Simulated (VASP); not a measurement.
Rb2PdPb6: single point with r2SCAN

Crystal: Rb2PdPb6.

```
Pd Rb Pb
1.0
     0.00000    5.05457    5.05457
     5.05457    0.00000    5.05457
     5.05457    5.05457    0.00000
Pd Rb Pb
1 2 6
Cartesian
  0.0000 0.0000 0.0000
  2.5273 2.5273 2.5273
  7.5819 7.5819 7.5819
  2.5273 5.0546 5.0546
  5.0546 2.5273 5.0546
  7.5819 5.0546 5.0546
  5.0546 7.5819 5.0546
  5.0546 5.0546 2.5273
  5.0546 5.0546 7.5819
```

| Quantity | Value |
| --- | --- |
| Program | VASP 6.6.1 |
| Task | single point |
| Functional | r2SCAN |
| Potentials or basis | VASP PAW PBE potentials, release 64 (Pd, Rb_sv, Pb_d) |
| Cutoff | 520 eV |
| k mesh | 6 × 6 × 6 |
| Occupations | fermi-dirac, width 0.1 eV |
| Spin | no spin polarisation |
| Dipole correction | no |
| Further INCAR settings | ALGO = Normal; EDIFF = 1e-07; NBANDS = 66 |

- Pressure: 10.3 GPa
- Band gap on the k mesh: zero (bands 56 and 57 overlap by 0.10 eV)

Levels at points of the mesh, in eV from the Fermi level:
```csv
k point,band 54,band 55,band 56,band 57,band 58,band 59
"(0.00, 0.00, 0.00)",-1.41,-1.41,-1.41,1.91,1.91,1.91
"(0.50, 0.00, 0.00)",-0.29,-0.25,-0.25,0.12,0.48,0.48
"(0.50, 0.50, 0.00)",-0.27,-0.05,0.13,0.25,0.25,0.78
```

Wall time 26 min on 1 thread of Intel(R) Xeon(R) Processor (Emerald Rapids), with other jobs on the host, peak memory 0.58 GiB.

Caveat: the cell stands under pressure; the PAW data sets were made with another functional, which shifts forces and pressure a little; spin-orbit coupling is left out, which moves the levels of the heavy elements.
